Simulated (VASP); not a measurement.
Write the native input for VASP 6.6.1 that does the following.

```yaml
Task: dielectric tensor
Functional: PBE
Dispersion: D3(BJ)
Potentials_or_basis: VASP PAW PBE potentials, release 64 (Ga_d, N)
Cutoff: 520 eV
k_mesh: 5 × 5 × 3
Occupations: gaussian, width 0.01 eV
Spin: no spin polarisation
Dipole_correction: no
Further_INCAR_settings: ALGO = Normal; EDIFF = 1e-08
```

The structure of GaN lies in POSCAR:

```
GaN
1.0
    3.1800000000      0.0000000000      0.0000000000
   -1.5900000000      2.7539607800      0.0000000000
    0.0000000000      0.0000000000      5.1660000000
Ga N
2 2
Direct
    0.3333333345      0.6666666691      0.0000000000
    0.6666666673      0.3333333345      0.5000000000
    0.3333333345      0.6666666691      0.3750000000
    0.6666666673      0.3333333345      0.8750000000
```

These files were run (other wordings do the same):

INCAR

```
PREC = Accurate
ENCUT = 520
EDIFF = 1E-8
ISMEAR = 0
SIGMA = 0.01
LREAL = False
LASPH = True
NELM = 120
ALGO = Normal
ISIF = 2
LWAVE = False
LCHARG = False
GGA = PE
IVDW = 12
LEPSILON = True
GGA_COMPAT = False
```

KPOINTS

```
Automatic mesh
0
Gamma
  5 5 3
```

Potentials or basis: VASP PAW PBE potentials, release 64 (Ga_d, N).

The run is started by

```sh
$ cat potpaw_PBE.64/Ga_d/POTCAR potpaw_PBE.64/N/POTCAR > POTCAR
$ mpirun -np 1 vasp_std > vasp.out
```

Results of the run:

```
Band gap on the k mesh                  : 1.97 eV
Electronic dielectric tensor (diagonal) : 6.73, 6.73, 6.63
Born charges (mean of the diagonal)     : Ga +2.72; N -2.72 e
Dispersion energy per atom              : -0.257 eV
```

Caveat: the k points lie up to 0.46 Å⁻¹ apart; three body term missing.

Wall time 3.8 min on 1 thread of Intel(R) Xeon(R) Processor (Emerald Rapids), with other jobs on the host, peak memory 0.21 GiB.
